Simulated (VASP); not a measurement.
Li3Ta:

```xyz
4
Lattice="-1.8131 1.8131 4.0501 1.8131 -1.8131 4.0501 1.8131 1.8131 -4.0501" Properties=species:S:1:pos:R:3 pbc="T T T"
Li    0.0000    0.0000    4.0501
Li    1.8131    0.0000    2.0251
Li    0.0000    1.8131    2.0251
Ta    0.0000    0.0000    0.0000
```

| Item | Value |
| --- | --- |
| Program | VASP 6.6.1 |
| Task | relaxation of cell and atoms |
| Functional | PBE |
| Potentials or basis | VASP PAW PBE potentials, release 64 (Li_sv, Ta_pv) |
| Cutoff | 600 eV |
| k mesh | 6 × 6 × 6 |
| Occupations | gaussian, width 0.1 eV |
| Spin | no spin polarisation |

At the start: pressure 12.4 GPa; volume 13.31 Å³/atom.

Problem. How do energy, volume and symmetry change on relaxing?

Solution. Over 9 steps the energy falls by 108.3 meV/atom and the volume is 16.46 Å³/atom (+23.6 %); space group I4/mmm (No. 139, to 0.1 Å) before and after.

Step by step:
```
step  energy change (eV)  largest force (eV/Å)  pressure (GPa)  volume (Å³)
   1              0.0000                0.0000           12.37        53.26
   2             -0.3740                0.0000            2.97        61.58
   3             -0.4087                0.0000           -0.74        67.01
   4             -0.4115                0.0000           -0.03        65.83
   5             -0.4114                0.0000            0.16        65.56
   6             -0.4124                0.0000            0.14        65.58
   7             -0.4157                0.0000            0.11        65.63
   8             -0.4231                0.0000            0.05        65.72
   9             -0.4334                0.0000           -0.09        65.82
```

Final structure:
```yaml
crystal:
  lattice:
    - [-1.88730, 1.88730, 4.61995]
    - [1.88730, -1.88730, 4.61995]
    - [1.88730, 1.88730, -4.61995]
  atoms:
    - { symbol: Li, position: [0.50000, 0.50000, 0.00000] }
    - { symbol: Li, position: [0.25000, 0.75000, 0.50000] }
    - { symbol: Li, position: [0.75000, 0.25000, 0.50000] }
    - { symbol: Ta, position: [0.00000, 0.00000, 0.00000] }
```

Caveat: the cutoff is under 1.25 times the usual one of these potentials, so pressure, stress and relaxed cells hold a basis-set (Pulay) error; the volume moved by over 15 % at a fixed basis, so the end points are rough.

The PBE cell relaxation behind this (4 atoms in its input) took 27 min (wall time) on one MPI rank of virtual AMD Turin. Launch command: `mpirun -np 1 vasp_std > vasp.out`. The host was shared with other jobs.
